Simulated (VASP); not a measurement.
# Al6N in VASP: further runs

Runs on Al6N. Level: PBE. Tasks: single point.

Program: VASP 6.6.1. These are calculated values, not measurements. Logs are shortened: lines on timing, memory, paths and dates and some standing lists are left out, and cuts for length are marked.

### Step 1. The cell of the first run

The cell holds a slab with vacuum, 14 atoms: a = 5.714 Å, b = 5.714 Å, c = 22.175 Å, α = 90.00°, β = 90.00°, γ = 90.00°.

### Step 2. Single point, PBE

Input file INCAR:

```
  PREC = Accurate
  ENCUT = 520
  EDIFF = 1E-7
  ISMEAR = 0
  SIGMA = 0.1
  LREAL = F
  LASPH = T
  NELM = 80
  ALGO = Normal
  ISIF = 2
  LWAVE = F
  LCHARG = F
  LDIPOL = T
  IDIPOL = 3
  DIPOL = 0.5 0.5 0.297
  GGA = PE
  NBANDS = 36
```

Input file KPOINTS:

```
regular mesh
0
Gamma
  5 5 1
```

Input file POSCAR:

```
Al6N
1.0
    5.7143028096      0.0000000000      0.0000000000
    0.0000000000      5.7143028096      0.0000000000
    0.0000000000      0.0000000000     22.1750227687
Al N
12 2
Direct
    0.2500000000      0.2500000000      0.1803831293
    0.2500000000      0.7500000000      0.1803831293
    0.7500000000      0.2500000000      0.1803831293
    0.7500000000      0.7500000000      0.1803831293
    0.0000000000      0.0000000000      0.2744094920
    0.0000000000      0.5000000000      0.2744094920
    0.5000000000      0.0000000000      0.2744094920
    0.5000000000      0.5000000000      0.2744094920
    0.2500000000      0.2500000000      0.3686590473
    0.2500000000      0.7500000000      0.3686590473
    0.7500000000      0.2500000000      0.3686590473
    0.7500000000      0.7500000000      0.3686590473
    0.2738131767      0.5000000000      0.4335969739
    0.7261868233      0.5000000000      0.4335969739
```

Potentials or basis: VASP PAW PBE potentials, release 64 (Al, N).

On the command line:

```console
> cat potpaw_PBE.64/Al/POTCAR potpaw_PBE.64/N/POTCAR > POTCAR
> mpirun -np 1 vasp_std > vasp.out
```

OUTCAR:

```text
PREC = Accurate
   ENCUT = 520
   EDIFF = 1E-7
   ISMEAR = 0
   LREAL = F
   LASPH = T
   NELM = 80
   ISIF = 2
   GGA = PE

 ion  position               nearest neighbor table
   1  0.250  0.250  0.180-   2 2.86   3 2.86   2 2.86   3 2.86   7 2.90   8 2.90   5 2.90   6 2.90

   2  0.250  0.750  0.180-   1 2.86   4 2.86   1 2.86   4 2.86   7 2.90   8 2.90   5 2.90   6 2.90

   3  0.750  0.250  0.180-   1 2.86   4 2.86   4 2.86   1 2.86   7 2.90   8 2.90   5 2.90   6 2.90
[... 4 lines left out ...]
                            11 2.91  12 2.91   9 2.91  10 2.91
   6  0.000  0.500  0.274-   5 2.86   8 2.86   5 2.86   8 2.86   1 2.90   2 2.90   3 2.90   4 2.90
                            11 2.91  12 2.91   9 2.91  10 2.91
   7  0.500  0.000  0.274-   5 2.86   8 2.86   8 2.86   5 2.86   1 2.90   2 2.90   3 2.90   4 2.90
                            11 2.91  12 2.91   9 2.91  10 2.91
   8  0.500  0.500  0.274-   6 2.86   7 2.86   7 2.86   6 2.86   1 2.90   2 2.90   3 2.90   4 2.90
                            11 2.91  12 2.91   9 2.91  10 2.91
   9  0.250  0.250  0.369-  13 2.03  11 2.86  10 2.86  10 2.86  11 2.86   6 2.91   7 2.91   8 2.91
                             5 2.91
  10  0.250  0.750  0.369-  13 2.03  12 2.86   9 2.86   9 2.86  12 2.86   6 2.91   7 2.91   8 2.91
                             5 2.91
  11  0.750  0.250  0.369-  14 2.03  12 2.86   9 2.86  12 2.86   9 2.86   6 2.91   7 2.91   8 2.91
                             5 2.91
  12  0.750  0.750  0.369-  14 2.03  11 2.86  10 2.86  11 2.86  10 2.86   6 2.91   7 2.91   8 2.91
                             5 2.91
  13  0.274  0.500  0.434-   9 2.03  10 2.03
  14  0.726  0.500  0.434-  11 2.03  12 2.03

  LATTYP: Found a simple tetragonal cell.
 ALAT       =     5.7143028096
 C/A-ratio  =     3.8806173750

  Lattice vectors:

 A1 = (   5.7143028096,   0.0000000000,   0.0000000000)
 A2 = (   0.0000000000,   5.7143028096,   0.0000000000)
 A3 = (   0.0000000000,   0.0000000000,  22.1750227687)

Analysis of symmetry for initial positions (statically):
=====================================================================
 Subroutine PRICEL returns:
 Original cell was already a primitive cell.

 Routine SETGRP: Setting up the symmetry group for a
 simple tetragonal supercell.

 Subroutine GETGRP returns: Found  4 space group operations
 (whereof  4 operations were pure point group operations)
 out of a pool of 16 trial point group operations.

The static configuration has the point symmetry C_2v.

Analysis of symmetry for dynamics (positions and initial velocities):
=====================================================================
 Subroutine PRICEL returns:
 Original cell was already a primitive cell.

 Routine SETGRP: Setting up the symmetry group for a
[... 139 lines left out ...]
   GGA     = PE    functional components
   LHFCALC =     F    Hartree Fock is set to
   AEXX    =    0.0000 exact exchange contribution
   IVDW    =     0    specifies the selected vdW correction
   LEPSILON=     F    determine dielectric tensor
   LRPA    =     F    only Hartree local field effects (RPA)
 non-spin polarized calculation
 Gauss-broadening in eV      SIGMA  =   0.10
  energy-cutoff  :      520.00
  volume of cell :      724.09
 maximum number of plane-waves:     19529
   NGX = 21   NGY = 21   NGZ = 83

 dipolmoment           0.000000      0.000000     -0.085866 electrons x Angstroem

 number of electron      46.0000001 magnetization

 dipolmoment           0.000000      0.000000      0.419156 electrons x Angstroem

 Free energy of the ion-electron system (eV)
  ---------------------------------------------------
  ext. energy  EPLUGINS =         0.00000000
  ---------------------------------------------------
  free energy    TOTEN  =       -54.82721117 eV

  energy without entropy =      -54.77747860  energy(sigma->0) =      -54.80234488

 E-fermi :  -1.5697     XC(G=0):  -3.9184

 val. band max:       -1.6010077520   @ k =   0.4000   0.2000   0.0000
 cond. band min:      -1.5427700754   @ k =   0.0000   0.0000   0.0000
 fundamental gap:      0.0582376766
 Fermi energy:        -1.5697086244

 k-point     1 :       0.0000    0.0000    0.0000
  band No.  band energies     occupation
      1     -14.8858      2.00000
      2     -13.8729      2.00000
      3     -11.5443      2.00000
      4      -9.2423      2.00000
      5      -7.3452      2.00000
      6      -7.2079      2.00000
[... 331 lines left out ...]
     34       1.2797      0.00000
     35       1.5279      0.00000
 [bands above 35 left out]

------------------------ aborting loop because EDIFF is reached ----------------------------------------

 vacuum level on the upper side and lower side of the slab       (xc-potential included)         1.118        -1.151

  FORCE on cell =-STRESS in cart. coord.  units (eV):
  Direction    XX          YY          ZZ          XY          YZ          ZX
  --------------------------------------------------------------------------------------
  -------------------------------------------------------------------------------------
  Total       -5.9313761    -14.7338452     -9.7084752      0.0000000      0.0000000      0.0000000
  in kB      -13.1242796    -32.6013894    -21.4818179      0.0000000      0.0000000      0.0000000
  external PRESSURE =     -22.4024956 kB  Pullay stress =       0.0000000 kB

 VOLUME and BASIS-vectors are now :
 -----------------------------------------------------------------------------
  energy-cutoff  :      520.00
  volume of cell :      724.09
      direct lattice vectors                 reciprocal lattice vectors
     5.714302810  0.000000000  0.000000000     0.174999476  0.000000000  0.000000000
     0.000000000  5.714302810  0.000000000     0.000000000  0.174999476  0.000000000
     0.000000000  0.000000000 22.175022769     0.000000000  0.000000000  0.045095782

 POSITION                                       TOTAL-FORCE (eV/Angst)
 -----------------------------------------------------------------------------------
      1.42858      1.42858      4.00000         0.012813      0.001614      0.072591
      1.42858      4.28573      4.00000         0.012813     -0.001614      0.072591
      4.28573      1.42858      4.00000        -0.012813      0.001614      0.072591
      4.28573      4.28573      4.00000        -0.012813     -0.001614      0.072591
      0.00000      0.00000      6.08504         0.000000      0.000000      0.146878
      0.00000      2.85715      6.08504         0.000000      0.000000     -0.103059
      2.85715      0.00000      6.08504         0.000000      0.000000      0.190347
      2.85715      2.85715      6.08504         0.000000      0.000000     -0.156188
      1.42858      1.42858      8.17502         0.054939      0.963265      1.353049
      1.42858      4.28573      8.17502         0.054939     -0.963265      1.353049
      4.28573      1.42858      8.17502        -0.054939      0.963265      1.353049
      4.28573      4.28573      8.17502        -0.054939     -0.963265      1.353049
      1.56465      2.85715      9.61502         0.258645      0.000000     -2.890268
      4.14965      2.85715      9.61502        -0.258645      0.000000     -2.890268
 -----------------------------------------------------------------------------------
    total drift:                                0.000000      0.000000     -0.000438

  FREE ENERGIE OF THE ION-ELECTRON SYSTEM (eV)
  ---------------------------------------------------
  free  energy   TOTEN  =       -54.8272111716 eV

  energy  without entropy=      -54.7774785958  energy(sigma->0) =      -54.80234488

 vacuum level on the upper side and lower side of the slab         5.073         2.739
```

stdout:

```text
POSCAR found type information on POSCAR AlN
 POSCAR found :  2 types and      14 ions
 scaLAPACK will be used
 LDA part: xc-table for (Slater+PW92), standard interpolation
 POSCAR, INCAR and KPOINTS ok, starting setup
 FFT: planning ... GRIDC
 FFT: planning ... GRID_SOFT
 FFT: planning ... GRID
 WAVECAR not read
 entering main loop
```

It took 10 min on 1 thread of Intel Xeon Platinum 8259CL at 2.50GHz (Skylake/Cascade Lake), shared host; peak memory 0.69 GiB.

Results:

* Free energy: -54.8272 eV
* Largest force: 2.902 eV/Å
* Band gap on the k mesh: zero (bands 23 and 24 overlap by 0.41 eV)

Forces in eV/Å, atoms in the order of the input:
```
Al   0.013  0.002  0.073
Al   0.013 -0.002  0.073
Al  -0.013  0.002  0.073
Al  -0.013 -0.002  0.073
Al   0.000  0.000  0.147
Al   0.000  0.000 -0.103
Al   0.000  0.000  0.190
Al   0.000  0.000 -0.156
Al   0.055  0.963  1.353
Al   0.055 -0.963  1.353
Al  -0.055  0.963  1.353
Al  -0.055 -0.963  1.353
N    0.259  0.000 -2.890
N   -0.259  0.000 -2.890
```

Levels at points of the mesh, in eV from the Fermi level:
| k point | band 19 | band 20 | band 21 | band 22 | band 23 | band 24 | band 25 | band 26 | band 27 | band 28 |
| --- | --- | --- | --- | --- | --- | --- | --- | --- | --- | --- |
| (0.00, 0.00, 0.00) | -1.42 | -1.13 | -0.88 | -0.50 | -0.34 | -0.33 | 0.03 | 0.42 | 0.66 | 1.08 |

### Step 3. Single point, PBE

Input file INCAR:

```
SYSTEM = Al6N
PREC     = Accurate       ! precision mode
ENCUT    = 520            ! plane-wave cutoff, eV
EDIFF    = 1E-6           ! SCF threshold, eV
ISMEAR   = 0              ! smearing method
SIGMA    = 0.1            ! smearing width, eV
LREAL    = .False.        ! projectors in reciprocal space
LASPH    = .True.         ! aspherical terms in the spheres
NELM     = 80             ! most SCF steps
ALGO     = Normal         ! electronic algorithm
ISIF     = 2              ! what is computed and relaxed
LWAVE    = .False.        ! write WAVECAR
LCHARG   = .False.        ! write CHGCAR
LDIPOL   = .True.       
IDIPOL   = 3            
DIPOL    = 0.5 0.5 0.295
GGA      = PE             ! functional
NBANDS   = 36             ! bands
```

Input file KPOINTS:

```
Automatic mesh
0
Gamma
  5 5 1
  0 0 0
```

POSCAR, as its differences from that of step 2:

```diff
@@ -20,3 +20,3 @@
     0.7500000000      0.7500000000      0.3686590473
-    0.2738131767      0.5000000000      0.4335969739
-    0.7261868233      0.5000000000      0.4335969739
+    0.4125002618      0.5000000000      0.4191663236
+    0.5874997382      0.5000000000      0.4191663236
```

Potentials or basis: VASP PAW PBE potentials, release 64 (Al, N).

On the command line:

```console
> cat potpaw_PBE.64/Al/POTCAR potpaw_PBE.64/N/POTCAR > POTCAR
> mpirun -np 1 vasp_std > vasp.out
```

OUTCAR:

```text
SYSTEM = Al6N
   PREC = Accurate
   ENCUT = 520
   EDIFF = 1E-6
   ISMEAR = 0
   LREAL = .False.
   LASPH = .True.
   NELM = 80
   ISIF = 2
   GGA = PE

 ion  position               nearest neighbor table
   1  0.250  0.250  0.180-   2 2.86   3 2.86   2 2.86   3 2.86   7 2.90   8 2.90   5 2.90   6 2.90

   2  0.250  0.750  0.180-   1 2.86   4 2.86   1 2.86   4 2.86   7 2.90   8 2.90   5 2.90   6 2.90

   3  0.750  0.250  0.180-   1 2.86   4 2.86   4 2.86   1 2.86   7 2.90   8 2.90   5 2.90   6 2.90
[... 4 lines left out ...]
                            11 2.91  12 2.91   9 2.91  10 2.91
   6  0.000  0.500  0.274-   5 2.86   8 2.86   5 2.86   8 2.86   1 2.90   2 2.90   3 2.90   4 2.90
                            11 2.91  12 2.91   9 2.91  10 2.91
   7  0.500  0.000  0.274-   5 2.86   8 2.86   8 2.86   5 2.86   1 2.90   2 2.90   3 2.90   4 2.90
                            11 2.91  12 2.91   9 2.91  10 2.91
   8  0.500  0.500  0.274-   6 2.86   7 2.86   7 2.86   6 2.86   1 2.90   2 2.90   3 2.90   4 2.90
                            11 2.91  12 2.91   9 2.91  10 2.91
   9  0.250  0.250  0.369-  13 2.04  11 2.86  10 2.86  10 2.86  11 2.86   6 2.91   7 2.91   8 2.91
[... 561 lines left out ...]
  Direction    XX          YY          ZZ          XY          YZ          ZX
  --------------------------------------------------------------------------------------
  -------------------------------------------------------------------------------------
  Total       37.0714167     -1.7732300      2.8747838      0.0000000      0.0000000      0.0000000
  in kB       82.0274461     -3.9236033      6.3609971      0.0000000      0.0000000      0.0000000
  external PRESSURE =      28.1549466 kB  Pullay stress =       0.0000000 kB

 VOLUME and BASIS-vectors are now :
 -----------------------------------------------------------------------------
  energy-cutoff  :      520.00
  volume of cell :      724.09
      direct lattice vectors                 reciprocal lattice vectors
     5.714302810  0.000000000  0.000000000     0.174999476  0.000000000  0.000000000
     0.000000000  5.714302810  0.000000000     0.000000000  0.174999476  0.000000000
     0.000000000  0.000000000 22.175022769     0.000000000  0.000000000  0.045095782

 POSITION                                       TOTAL-FORCE (eV/Angst)
 -----------------------------------------------------------------------------------
      1.42858      1.42858      4.00000        -0.003805     -0.030647     -0.055481
      1.42858      4.28573      4.00000        -0.003805      0.030647     -0.055481
      4.28573      1.42858      4.00000         0.003805     -0.030647     -0.055481
      4.28573      4.28573      4.00000         0.003805      0.030647     -0.055481
      0.00000      0.00000      6.08504         0.000000     -0.000000      0.005075
      0.00000      2.85715      6.08504         0.000000     -0.000000      0.119966
      2.85715      0.00000      6.08504         0.000000     -0.000000      0.103449
      2.85715      2.85715      6.08504         0.000000     -0.000000      0.046391
      1.42858      1.42858      8.17502        -1.260994     -1.161971     -0.610832
      1.42858      4.28573      8.17502        -1.260994      1.161971     -0.610832
      4.28573      1.42858      8.17502         1.260994     -1.161971     -0.610832
      4.28573      4.28573      8.17502         1.260994      1.161971     -0.610832
      2.35715      2.85715      9.29502       -40.082091     -0.000000      1.195187
      3.35715      2.85715      9.29502        40.082091      0.000000      1.195187
 -----------------------------------------------------------------------------------
    total drift:                                0.000000      0.000000     -0.000313

  FREE ENERGIE OF THE ION-ELECTRON SYSTEM (eV)
  ---------------------------------------------------
  free  energy   TOTEN  =       -53.0070491940 eV

  energy  without entropy=      -52.9754049309  energy(sigma->0) =      -52.99122706

 vacuum level on the upper side and lower side of the slab         3.316         3.850
```

Wall time 11 min (1 thread of Intel Xeon Platinum 8259CL at 2.50GHz (Skylake/Cascade Lake), shared host); peak memory 0.71 GiB.

What came out:

| Quantity | Value |
| --- | --- |
| Free energy | -53.0070 eV |
| Largest force | 40.100 eV/Å |
| Band gap on the k mesh | zero (bands 23 and 24 overlap by 0.62 eV) |

Forces on the atoms (eV/Å):
```
Al   -0.004  -0.031  -0.055
Al   -0.004   0.031  -0.055
Al    0.004  -0.031  -0.055
Al    0.004   0.031  -0.055
Al    0.000   0.000   0.005
Al    0.000   0.000   0.120
Al    0.000   0.000   0.103
Al    0.000   0.000   0.046
Al   -1.261  -1.162  -0.611
Al   -1.261   1.162  -0.611
Al    1.261  -1.162  -0.611
Al    1.261   1.162  -0.611
N   -40.082   0.000   1.195
N    40.082   0.000   1.195
```

Levels at points of the mesh, in eV from the Fermi level:
```tsv
k point	band 20	band 21	band 22	band 23	band 24	band 25	band 26	band 27
(0.00, 0.00, 0.00)	-1.34	-0.55	-0.49	-0.44	-0.27	-0.26	-0.18	0.11
```

Caveat: the standard files for N, O and F lose accuracy on very short bonds.

(Continued in part 2 of 2.)

The gap in the log of VASP goes by the Fermi energy; the results here count the filled bands.